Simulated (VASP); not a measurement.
Write the native input for VASP 6.6.1 that does the following.

- Task: single point
- Functional: HSE06
- Potentials or basis: VASP PAW PBE potentials, release 64 (Ga_d, As)
- Cutoff: 520 eV
- k mesh: 8 × 8 × 8
- Occupations: gaussian, width 0.03 eV
- Spin: no spin polarisation
- Dipole correction: no
- Grid for exact exchange (PRECFOCK): Normal
- Further INCAR settings: ALGO = Normal; EDIFF = 1e-06; NBANDS = 16
- Share of exact exchange: 0.25
- Screening parameter: 0.2079 1/Å

GaAs:

```
Ga As
1.0
     0.00000    2.82650    2.82650
     2.82650    0.00000    2.82650
     2.82650    2.82650    0.00000
Ga As
1 1
Direct
  0.00000 0.00000 0.00000
  0.25000 0.25000 0.25000
```

These files were run (other wordings do the same):

POSCAR

```
GaAs
1.0
    0.0000000000      2.8265000000      2.8265000000
    2.8265000000      0.0000000000      2.8265000000
    2.8265000000      2.8265000000      0.0000000000
Ga As
1 1
Direct
    0.0000000000      0.0000000000      0.0000000000
    0.2500000000      0.2500000000      0.2500000000
```

INCAR.step1

```
PREC = Accurate
ENCUT = 520
EDIFF = 1E-5
ISMEAR = 0
SIGMA = 0.03
LREAL = F
LASPH = T
NELM = 60
ALGO = Normal
ISIF = 2
LWAVE = T
LCHARG = F
GGA = PE
NBANDS = 16
KPAR = 4
```

INCAR.step2

```
PREC = Accurate
ENCUT = 520
EDIFF = 1E-6
ISMEAR = 0
SIGMA = 0.03
LREAL = F
LASPH = T
NELM = 60
ALGO = Normal
ISIF = 2
LWAVE = F
LCHARG = F
GGA = PE
LHFCALC = T
HFSCREEN = 0.2079
PRECFOCK = Normal
ISTART = 1
NBANDS = 16
KPAR = 4
```

KPOINTS

```
regular mesh
0
Gamma
  8 8 8
```

Potentials or basis: VASP PAW PBE potentials, release 64 (Ga_d, As).

Run with:

```console
$ cat potpaw_PBE.64/Ga_d/POTCAR potpaw_PBE.64/As/POTCAR > POTCAR
$ cp INCAR.step1 INCAR
$ mpirun -np 4 vasp_std > vasp.out
$ cp INCAR.step2 INCAR
$ mpirun -np 4 vasp_std > vasp.out
```

Results of the run:

```json
{"Pressure": "1.0 GPa", "Band gap on the k mesh": "1.41 eV"}
```

Caveat: the PAW data sets were made with another functional, which shifts forces and pressure a little.

It took 77 min on 4 MPI ranks on Intel(R) Xeon(R) Platinum 8259CL CPU @ 2.50GHz (Skylake/Cascade Lake) (shared host), peak memory 0.32 GiB a rank.
